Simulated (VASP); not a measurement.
Input of a VASP 6.6.1 run:

Contents of POSCAR:

```
Hg
1.0
    1.9458762201      1.1234521595      2.0358534832
   -1.9458762201      1.1234521595      2.0358534832
    0.0000000000     -2.2469043189      2.0358534831
Hg
1
Direct
    0.0000000000      0.0000000000      0.0000000000
```

Contents of INCAR.step1:

```
PREC = Accurate ; ENCUT = 520
ISMEAR = -1 ; SIGMA = 0.05
LREAL = F ; LASPH = T
NELM = 80 ; NBANDS = 12
GGA = PE ; ALGO = Normal
EDIFF = 1E-4 ; LWAVE = T
LCHARG = F
```

INCAR.step2

```
PREC = Accurate ; ENCUT = 520
EDIFF = 1E-7 ; ISMEAR = -1
SIGMA = 0.05 ; LREAL = F
LASPH = T ; NELM = 80
ALGO = Normal ; ISIF = 2
LWAVE = F ; LCHARG = T
METAGGA = R2SCAN ; LMIXTAU = T
LELF = T ; LVHAR = T
NBANDS = 12 ; ISTART = 1
```

File KPOINTS:

```
regular mesh
0
Gamma
  18 18 18
```

Potentials or basis: VASP PAW PBE potentials, release 64 (Hg).

Run with:

```sh
$ cat potpaw_PBE.64/Hg/POTCAR > POTCAR
$ cp INCAR.step1 INCAR
$ mpirun -np 1 vasp_std > vasp.out
$ cp INCAR.step2 INCAR
$ mpirun -np 1 vasp_std > vasp.out
```

(1) Estimate the pressure.

(2) Estimate the band gap on the k mesh.

## Answers

(1) 0.4 GPa.

(2) zero (bands 6 and 7 overlap by 3.88 eV).

Caveat: the PAW data sets were made with another functional, which shifts forces and pressure a little; spin-orbit coupling is left out, which moves the levels of the heavy elements.

Timing: the r2SCAN single point behind this took 4.6 min of wall time on one MPI rank of Intel Xeon Platinum 8259CL (Skylake/Cascade Lake). The host was shared, so the time is rough.
